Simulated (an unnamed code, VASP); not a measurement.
# C: VASP beside the unnamed code

INCAR

```
SYSTEM = C
  PREC = Accurate
  ENCUT = 520
  EDIFF = 1E-6
  ISMEAR = 0
  SIGMA = 0.05
  LREAL = Auto
  LASPH = .True.
  NELM = 80
  ALGO = Normal
  ISIF = 2
  LWAVE = .False.
  LCHARG = .False.
  GGA = PE
  NBANDS = 43
```

Contents of KPOINTS:

```
regular mesh
0
Gamma
  6 6 6
  0 0 0
```

POSCAR

```
C
1.0
    3.5715485858      0.0000000000     -3.5715485858
    0.0000000000      3.5715485858     -3.5715485858
    3.5715485858      3.5715485858      0.0000000000
C
15
Direct
    0.2500000000      0.2500000000      0.2500000000
    0.2500000000      0.7500000000      0.7500000000
    0.2500000000      0.7500000000      0.2500000000
    0.7500000000      0.2500000000      0.7500000000
    0.7500000000      0.2500000000      0.2500000000
    0.7500000000      0.7500000000      0.7500000000
    0.7500000000      0.7500000000      0.2500000000
    0.1250000000      0.1250000000      0.1250000000
    0.1250000000      0.1250000000      0.6250000000
    0.1250000000      0.6250000000      0.1250000000
    0.1650069881      0.6250000000      0.6049965060
    0.6250000000      0.1250000000      0.1250000000
    0.6250000000      0.1250000000      0.6250000000
    0.6250000000      0.6250000000      0.1250000000
    0.6250000000      0.6250000000      0.6250000000
```

Input for the unnamed code:

```yaml
crystal:
  lattice:
    - [3.5715485858, 0.0, -3.5715485858]
    - [0.0, 3.5715485858, -3.5715485858]
    - [3.5715485858, 3.5715485858, 0.0]
  atoms:
    - { symbol: C, position: [0.25, 0.25, 0.25] }
    - { symbol: C, position: [0.25, 0.75, 0.75] }
    - { symbol: C, position: [0.25, 0.75, 0.25] }
    - { symbol: C, position: [0.75, 0.25, 0.75] }
    - { symbol: C, position: [0.75, 0.25, 0.25] }
    - { symbol: C, position: [0.75, 0.75, 0.75] }
    - { symbol: C, position: [0.75, 0.75, 0.25] }
    - { symbol: C, position: [0.125, 0.125, 0.125] }
    - { symbol: C, position: [0.125, 0.125, 0.625] }
    - { symbol: C, position: [0.125, 0.625, 0.125] }
    - { symbol: C, position: [0.1650069881, 0.625, 0.604996506] }
    - { symbol: C, position: [0.625, 0.125, 0.125] }
    - { symbol: C, position: [0.625, 0.125, 0.625] }
    - { symbol: C, position: [0.625, 0.625, 0.125] }
    - { symbol: C, position: [0.625, 0.625, 0.625] }
basis:
  ecutwfc: 420
kpoints:
  mp_grid: { grid: [6, 6, 6] }
hamiltonian:
  xc: pbe
  pseudopotentials: { kind: paw, paw: { folder: soft_1 } }
scf:
  occupations: { method: gaussian, width: 0.05 }
output:
  forces: true
  stress: true
  eigenvalues: true
```

Change from the starting cell: C vacancy; atom 11 moved 0.000 of the way to it and -0.175 Å across, host rigid.

Alike in both runs: task single point; functional PBE; k mesh 6 × 6 × 6; occupations gaussian, width 0.05 eV; no spin polarisation.

|  | VASP | unnamed code |
| --- | --- | --- |
| version | VASP 6.6.1 | unnamed code |
| potentials or method | VASP PAW PBE potentials, release 64 (C) | scalar-relativistic, plane waves, PAW |
| plane-wave cutoff (eV) | 520 | 420 |
| valence electrons in the cell | 60 | 60 |

|  | VASP | unnamed code | unnamed code less VASP |
| --- | --- | --- | --- |
| gap on the k mesh at the Fermi level (eV) | none | none | - |
| pressure (GPa) | -3.9 | -4.8 | -0.92 |
| traceless stress, the component that is largest in VASP (GPa) | 5.36 | 5.38 | +0.020 |
| rms of the force components (eV/Å) | 1.234 | 1.235 | +0.0014 |

Atom by atom the forces differ by 0.011 eV/Å (rms over components). A gap of «none» marks a metal or a gap that the smearing closes. With one functional, cell and mesh, what is left measures potentials, basis and numerics.

Run times:

- unnamed code: 5 s of wall time on 4 threads of an Intel Xeon Platinum 8488C (Sapphire Rapids), started by `dft run input.yaml --threads 4 --pin off --max-ram 8192MiB --backend cpu --events-out ev --progress --plain --runs-dir out`.

Each run was timed once on a shared host, so it is rough. A run may also have computed things that aren't shown. The unnamed code was a development build. These times show the scale of the cost.
